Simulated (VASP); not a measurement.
Wanted: the native input for a VASP 6.6.1 run.

```yaml
Task: single point
Functional: PBEsol
Potentials_or_basis: VASP PAW PBE potentials, release 64 (Mn_pv)
Cutoff: 520 eV
k_mesh: 21 × 21 × 12
Occupations: gaussian, width 0.15 eV
Spin: no spin polarisation
Dipole_correction: no
Further_INCAR_settings: ALGO = Fast; EDIFF = 1e-07; NBANDS = 20
```

The structure of Mn lies in POSCAR:

```
Mn
1.0
    2.4836457705      0.0000000000      0.0000000000
   -1.2418228852      2.1509003313      0.0000000000
    0.0000000000      0.0000000000      3.9054091500
Mn
2
Direct
    0.6666666667      0.3333333333      0.7500000000
    0.3333333333      0.6666666667      0.2500000000
```

This cell differs from its parent crystal: strain +0.000 along x and y, -0.030 along z.

One way to write it, as run:

INCAR

```
  PREC = Accurate
  ENCUT = 520
  EDIFF = 1E-7
  ISMEAR = 0
  SIGMA = 0.15
  LREAL = F
  LASPH = T
  NELM = 100
  ALGO = Fast
  ISIF = 2
  LWAVE = F
  LCHARG = T
  GGA = PS
  LELF = T
  LVHAR = T
  NBANDS = 20
```

KPOINTS

```
regular mesh
0
Gamma
  21 21 12
```

Potentials or basis: VASP PAW PBE potentials, release 64 (Mn_pv).

The run is started by

```bash
$ cat potpaw_PBE.64/Mn_pv/POTCAR > POTCAR
$ mpirun -np 1 vasp_std > vasp.out
```

Results of the run:

* Pressure: -3.1 GPa
* Band gap on the k mesh: zero (band 13 reaches 11.64 eV, above the bottom of band 14 at 9.47 eV)

Caveat: the cell differs from its parent crystal (strain +0.000 along x and y, -0.030 along z); the PAW data sets were made with another functional, which shifts forces and pressure a little; the run has no spin polarisation.

Run time: 2.5 min on 1 thread of Intel(R) Xeon(R) Platinum 8375C CPU @ 2.90GHz (Ice Lake) (shared host), peak memory 0.22 GiB.
